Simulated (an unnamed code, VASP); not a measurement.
**Al3BSb2 in VASP and in the unnamed code**

```
Al B Sb
1.0
     3.72000    0.00000    0.00000
    -1.86000    3.22161    0.00000
     0.00000    0.00000    9.11000
Al B Sb
3 1 2
Direct
  0.66667 0.33333 0.91670
  0.00000 0.00000 0.25000
  0.33333 0.66667 0.58330
  0.00000 0.00000 0.00000
  0.66667 0.33333 0.66670
  0.33333 0.66667 0.33330
```

Alike in both runs: task relaxation of cell and atoms; functional PBE; k mesh 5 × 5 × 2; occupations gaussian, width 0.2 eV; no spin polarisation.

```csv
,VASP,unnamed code
version,VASP 6.6.1,unnamed code
potentials or method,"VASP PAW PBE potentials, release 64 (Al, B, Sb_d_GW)","scalar-relativistic, plane waves, PAW"
plane-wave cutoff (eV),560,420
valence electrons in the cell,42,42
```

```tsv
	VASP	unnamed code	unnamed code less VASP
gap on the k mesh at the Fermi level, each at its own relaxed structure (eV)	none	none	-
relaxed volume (Å³/atom)	23.67	23.40	-0.269
relaxed length of the cell vector where the two differ most in proportion (Å)	10.751	10.537	-0.2141
```

A gap of «none» marks a metal or a gap that the smearing closes.

The k mesh is coarse, so the values compare programs but aren't converged. Neither program's run includes spin-orbit coupling. Noted on VASP's run: the volume moved by over 15 %.

Run times:

- unnamed code: 9.5 s of wall time on 1 thread of an AMD EPYC 9R45 (Zen 5), started by `dft run input.yaml --threads 1 --pin off --max-ram 2560MiB --backend cpu --events-out ev --progress --plain --runs-dir out`.

Each time is that of a single run on a host shared with other jobs, which can slow it. The unnamed code's time covers its whole relaxation, of 8 steps. The unnamed code was a development build. These times show the scale of the cost.
